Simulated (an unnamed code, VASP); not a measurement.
GaN in VASP and in the unnamed code

Contents of INCAR:

```
SYSTEM = GaN
PREC     = Accurate       ! precision mode
ENCUT    = 520            ! plane-wave cutoff, eV
EDIFF    = 1E-6           ! SCF threshold, eV
ISMEAR   = 0              ! smearing method
SIGMA    = 0.05           ! smearing width, eV
LREAL    = .False.        ! projectors in reciprocal space
LASPH    = .True.         ! aspherical terms in the spheres
NELM     = 120            ! most SCF steps
ALGO     = Normal         ! electronic algorithm
ISIF     = 2              ! what is computed and relaxed
LWAVE    = .False.        ! write WAVECAR
LCHARG   = .True.         ! write CHGCAR
LDIPOL   = .True.       
IDIPOL   = 3            
DIPOL    = 0.5 0.5 0.374
GGA      = PE             ! functional
IVDW     = 12             ! dispersion correction
LELF     = .True.         ! ELF
LVHAR    = .True.       
LVACPOTAV= .True.       
NBANDS   = 26             ! bands
GGA_COMPAT= .False.      
NELMDL   = -8
```

KPOINTS

```
Automatic mesh
0
Gamma
  9 9 1
  0 0 0
```

File POSCAR:

```
GaN
1.0
    3.2065727982      0.0000000000      0.0000000000
   -1.6032863991      2.7769735023      0.0000000000
    0.0000000000      0.0000000000     17.5000000000
Ga N
2 2
Direct
    0.3333333333      0.6666666667      0.2571428571
    0.6666666667      0.8333333333      0.4914285714
    0.6666666667      0.3333333333      0.2571428571
    0.3333333333      1.1666666667      0.4914285714
```

Input for the unnamed code:

```yaml
crystal:
  lattice:
    - [3.2065727982, 0.0, 0.0]
    - [-1.6032863991, 2.7769735023, 0.0]
    - [0.0, 0.0, 17.5]
  atoms:
    - { symbol: Ga, position: [0.3333333333, 0.6666666667, 0.2571428571] }
    - { symbol: "N", position: [0.6666666667, 0.3333333333, 0.2571428571] }
    - { symbol: Ga, position: [0.6666666667, 0.8333333333, 0.4914285714] }
    - { symbol: "N", position: [0.3333333333, 1.1666666667, 0.4914285714] }
basis:
  ecutwfc: 420
kpoints:
  mp_grid: { grid: [9, 9, 1] }
hamiltonian:
  xc: pbe
  pseudopotentials: { kind: paw, paw: { folder: soft_1 } }
  dispersion: d3bj
scf:
  occupations: { method: gaussian, width: 0.05 }
output:
  forces: true
  eigenvalues: true
efield:
  axis: 3
  dipole_correction: true
  ramp_width: 0.04
```

Alike in both runs: task single point; functional PBE; dispersion D3(BJ); k mesh 9 × 9 × 1; occupations gaussian, width 0.05 eV; no spin polarisation.

|  | VASP | unnamed code |
| --- | --- | --- |
| version | VASP 6.6.1 | unnamed code |
| potentials or method | VASP PAW PBE potentials, release 64 (Ga_d, N) | scalar-relativistic, plane waves, PAW |
| plane-wave cutoff (eV) | 520 | 420 |
| valence electrons in the cell | 36 | 36 |

```tsv
	VASP	unnamed code	unnamed code less VASP
gap on the k mesh at the Fermi level (eV)	1.80	1.80	0.000
least direct gap on the mesh (eV)	2.17	2.16	-0.012
rms of the force components (eV/Å)	0.028	0.028	+0.0002
```

Cost of the runs:

|  | VASP | unnamed code |
| --- | --- | --- |
| wall time | not given | 8.5 s |
| run on | 1 core | 1 thread |
| processor | Intel Xeon 8259CL | Arm Neoverse V2 |
| launch command | `mpirun -np 1 vasp_std > vasp.out` | `dft run input.yaml --threads 1 --pin off --max-ram 3072MiB --backend cpu --events-out ev --progress --plain --runs-dir out` |

Each time is that of a single run on a shared host, so it is rough. A run may also have computed things that aren't shown. The unnamed code was a development build. These times show the scale of the cost.
